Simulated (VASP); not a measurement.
Set up this calculation in VASP 6.6.1, as the native input.

* Task: relaxation of cell and atoms
* Functional: RPBE
* Potentials or basis: VASP PAW PBE potentials, release 64 (Ba_sv, Rb_sv)
* Cutoff: 600 eV
* k mesh: 6 × 6 × 6
* Occupations: fermi-dirac, width 0.05 eV
* Spin: no spin polarisation
* Dipole correction: no
* Further INCAR settings: ALGO = Fast; EDIFF = 1e-07; IBRION = 2; EDIFFG = -0.01; NSW = 60; ISIF = 3

The structure of Rb3Ba lies in POSCAR:

```
Rb3Ba
1.0
   -3.3714590000      3.3714590000      7.3713480000
    3.3714590000     -3.3714590000      7.3713480000
    3.3714590000      3.3714590000     -7.3713480000
Ba Rb
1 3
Direct
    0.0000000000      0.0000000000      0.0000000000
    0.5000000000      0.5000000000      0.0000000000
    0.2500000000      0.7500000000      0.5000000000
    0.7500000000      0.2500000000      0.5000000000
```

One way to write it, as run:

INCAR

```
SYSTEM = Rb3Ba
PREC     = Accurate       ! precision mode
ENCUT    = 600            ! plane-wave cutoff, eV
EDIFF    = 1E-7           ! SCF threshold, eV
ISMEAR   = -1             ! smearing method
SIGMA    = 0.05           ! smearing width, eV
LREAL    = .False.        ! projectors in reciprocal space
LASPH    = .True.         ! aspherical terms in the spheres
NELM     = 100            ! most SCF steps
ALGO     = Fast           ! electronic algorithm
ISIF     = 3              ! what is computed and relaxed
LWAVE    = .False.        ! write WAVECAR
LCHARG   = .False.        ! write CHGCAR
GGA      = RP             ! functional
IBRION   = 2              ! ionic algorithm
NSW      = 60             ! ionic steps
EDIFFG   = -0.01          ! ionic threshold
```

KPOINTS

```
regular mesh
0
Gamma
  6 6 6
  0 0 0
```

Potentials or basis: VASP PAW PBE potentials, release 64 (Ba_sv, Rb_sv).

Command:

```sh
$ cat potpaw_PBE.64/Ba_sv/POTCAR potpaw_PBE.64/Rb_sv/POTCAR > POTCAR
$ mpirun -np 1 vasp_std > vasp.out
```

Results of the run:

```yaml
Relaxed_volume: 91.85 Å³/atom
Relaxed_cell: a = 9.014 Å, b = 9.014 Å, c = 9.014 Å, α = 134.45°, β = 134.45°, γ = 66.38°
Space_group_after_relaxing_to_0.1_Å: I4/mmm (No. 139)
Energy_gained_by_relaxing: 8.5 meV/atom
Ionic_steps: 7
Pressure_after_relaxing: 0.0 GPa
Band_gap_on_the_k_mesh: zero (an odd number of electrons rules out a gap without spin polarisation)
```

Caveat: the PAW data sets were made with another functional, which shifts forces and pressure a little; spin-orbit coupling is left out, which moves the levels of the heavy elements.

Run time: 44 min on 1 thread of Intel(R) Xeon(R) 6975P-C (Granite Rapids) (shared host), peak memory 0.92 GiB.
